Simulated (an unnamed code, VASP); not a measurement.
## One calculation of La, two programs

File INCAR:

```
ALGO     = Fast           # electronic algorithm
EDIFF    = 1E-6           # SCF threshold, eV
ENCUT    = 520            # plane-wave cutoff, eV
GGA      = PE             # functional
ISIF     = 2              # what is computed and relaxed
ISMEAR   = 0              # smearing method
LASPH    = True           # aspherical terms in the spheres
LCHARG   = False          # write CHGCAR
LREAL    = False          # projectors in reciprocal space
LWAVE    = False          # write WAVECAR
NBANDS   = 18             # bands
NELM     = 100            # most SCF steps
PREC     = Accurate       # precision mode
SIGMA    = 0.1            # smearing width, eV
```

File KPOINTS:

```
k-points
0
Gamma
  15 15 8
```

Contents of POSCAR:

```
La
1.0
    3.7500000000      0.0000000000      0.0000000000
   -1.8750000000      3.2475952642      0.0000000000
    0.0000000000      0.0000000000      6.0700000000
La
2
Direct
    0.3333333333      0.6666666667      0.2500000000
    0.6666666667      0.3333333333      0.7500000000
```

Input for the unnamed code:

```yaml
crystal:
  lattice:
    - [3.75, 0.0, 0.0]
    - [-1.875, 3.2475952642, 0.0]
    - [0.0, 0.0, 6.07]
  atoms:
    - { symbol: La, position: [0.3333333333, 0.6666666667, 0.25] }
    - { symbol: La, position: [0.6666666667, 0.3333333333, 0.75] }
basis:
  ecutwfc: 420
kpoints:
  mp_grid: { grid: [15, 15, 8] }
hamiltonian:
  xc: pbe
scf:
  occupations: { method: gaussian, width: 0.1 }
output:
  forces: true
  stress: true
  eigenvalues: true
  populations: true
```

Alike in both runs: task single point; functional PBE; k mesh 15 × 15 × 8; occupations gaussian, width 0.1 eV; no spin polarisation.

|  | VASP | unnamed code |
| --- | --- | --- |
| version | VASP 6.6.1 | unnamed code |
| potentials or method | VASP PAW PBE potentials, release 64 (La) | scalar-relativistic, plane waves, PAW |
| plane-wave cutoff (eV) | 520 | 420 |
| valence electrons in the cell | 22 | 22 |

```tsv
	VASP	unnamed code	unnamed code less VASP
gap on the k mesh at the Fermi level (eV)	none	none	-
pressure (GPa)	0.5	0.5	-0.07
traceless stress, the component that is largest in VASP (GPa)	0.06	0.06	-0.003
```

A gap of «none» marks a metal or a gap that the smearing closes.

Spin-orbit coupling is off throughout.

Run times:

|  | unnamed code | VASP |
| --- | --- | --- |
| wall time | 10 s | not given |
| run on | 1 thread | 1 core |
| processor | not recorded | Intel Xeon Platinum 8259CL (Skylake/Cascade Lake) |
| launch command | `dft run input.yaml --threads 1 --pin off --max-ram 2560MiB --backend cpu --events-out ev --progress --plain --runs-dir out` | `mpirun -np 1 vasp_std > vasp.out` |

Each run was timed once on a host shared with other jobs, which can slow it. A time includes anything else that the run computed. The unnamed code was a development build. These times show the scale of the cost.
